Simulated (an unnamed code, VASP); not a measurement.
**Na4AlO in VASP and in the unnamed code**

File INCAR:

```
SYSTEM = Na4AlO
ALGO = Normal
EDIFF = 1E-6
EDIFFG = -0.08
ENCUT = 600
GGA = PE
IBRION = 2
ISIF = 3
ISMEAR = 0
LASPH = .TRUE.
LCHARG = .FALSE.
LREAL = .FALSE.
LWAVE = .FALSE.
NELM = 60
NSW = 36
PREC = Accurate
SIGMA = 0.2
```

Contents of KPOINTS:

```
k-points
0
G
  3 3 3
  0 0 0
```

The input POSCAR:

```
Na4AlO
1.0
    6.2800000000      0.0000000000      0.0000000000
    0.0000000000      6.2800000000      0.0000000000
    0.0000000000      0.0000000000      5.1300000000
Na Al O
8 2 2
Direct
    0.8400000000      0.3400000000      0.0000000000
    0.1600000000      0.6600000000      0.0000000000
    0.3400000000      0.1600000000      0.0000000000
    0.1600000000      0.3400000000      0.5000000000
    0.8400000000      0.6600000000      0.5000000000
    0.6600000000      0.8400000000      0.0000000000
    0.6600000000      0.1600000000      0.5000000000
    0.3400000000      0.8400000000      0.5000000000
    0.0000000000      0.0000000000      0.7500000000
    0.0000000000      0.0000000000      0.2500000000
    0.5000000000      0.5000000000      0.7500000000
    0.5000000000      0.5000000000      0.2500000000
```

Input for the unnamed code:

```yaml
crystal:
  lattice:
    - [6.28, 0.0, 0.0]
    - [0.0, 6.28, 0.0]
    - [0.0, 0.0, 5.13]
  atoms:
    - { symbol: Na, position: [0.84, 0.34, 0.0] }
    - { symbol: Na, position: [0.16, 0.66, 0.0] }
    - { symbol: Na, position: [0.34, 0.16, 0.0] }
    - { symbol: Na, position: [0.16, 0.34, 0.5] }
    - { symbol: Na, position: [0.84, 0.66, 0.5] }
    - { symbol: Na, position: [0.66, 0.84, 0.0] }
    - { symbol: Na, position: [0.66, 0.16, 0.5] }
    - { symbol: Na, position: [0.34, 0.84, 0.5] }
    - { symbol: Al, position: [0.0, 0.0, 0.75] }
    - { symbol: Al, position: [0.0, 0.0, 0.25] }
    - { symbol: O, position: [0.5, 0.5, 0.75] }
    - { symbol: O, position: [0.5, 0.5, 0.25] }
basis:
  ecutwfc: 420
kpoints:
  mp_grid: { grid: [3, 3, 3] }
hamiltonian:
  xc: pbe
scf:
  occupations: { method: gaussian, width: 0.2 }
  lower_state_search: "off"
output:
  forces: true
  stress: true
  eigenvalues: true
relax:
  adjacent_minimum: "off"
  f_tol: 0.08
  max_steps: 16
  cell: { stress_tol: 0.8 }
```

Alike in both runs: task relaxation of cell and atoms; functional PBE; k mesh 3 × 3 × 3; occupations gaussian, width 0.2 eV; no spin polarisation.

|  | VASP | unnamed code |
| --- | --- | --- |
| version | VASP 6.6.1 | unnamed code |
| potentials or method | VASP PAW PBE potentials, release 64 (Na_pv, Al, O), cutoff 600 eV | scalar-relativistic, plane waves, PAW |
| valence electrons in the cell | 74 | 90 |

The unnamed code gave:

```
gap on the k mesh at the Fermi level, each at its own relaxed structure (eV) : none
relaxed volume (Å³/atom)                                                     : 21.62
relaxed cell length with the largest relative difference (Å)                 : 6.585
```

Q: Estimate VASP's values.

A: gap on the k mesh at the Fermi level, each at its own relaxed structure (eV): none; relaxed volume (Å³/atom): 21.30; relaxed cell length with the largest relative difference (Å): 6.531.

A gap of «none» marks a metal or a gap that the smearing closes. VASP's potentials hold 74 valence electrons a cell and the unnamed code's 90, so a difference there can come from the potentials and not from the codes.

The k mesh is coarse, so the values compare programs but aren't converged. Noted on VASP's run: the volume moved by over 15 %.

Time and hardware:

|  | VASP | unnamed code |
| --- | --- | --- |
| wall time | not given | 76 s |
| run on | 1 core | 1 thread |
| processor | Intel Xeon 6975P-C (Granite Rapids) | Intel Xeon at 2.7 GHz |
| launch command | `mpirun -np 1 vasp_std > vasp.out` | `dft run input.yaml --threads 1 --pin off --max-ram 2560MiB --backend cpu --events-out ev --progress --plain --runs-dir out` |

Each time is that of a single run on a shared host, so it is rough. The unnamed code's time covers its whole relaxation, of 8 steps. The unnamed code was a development build.
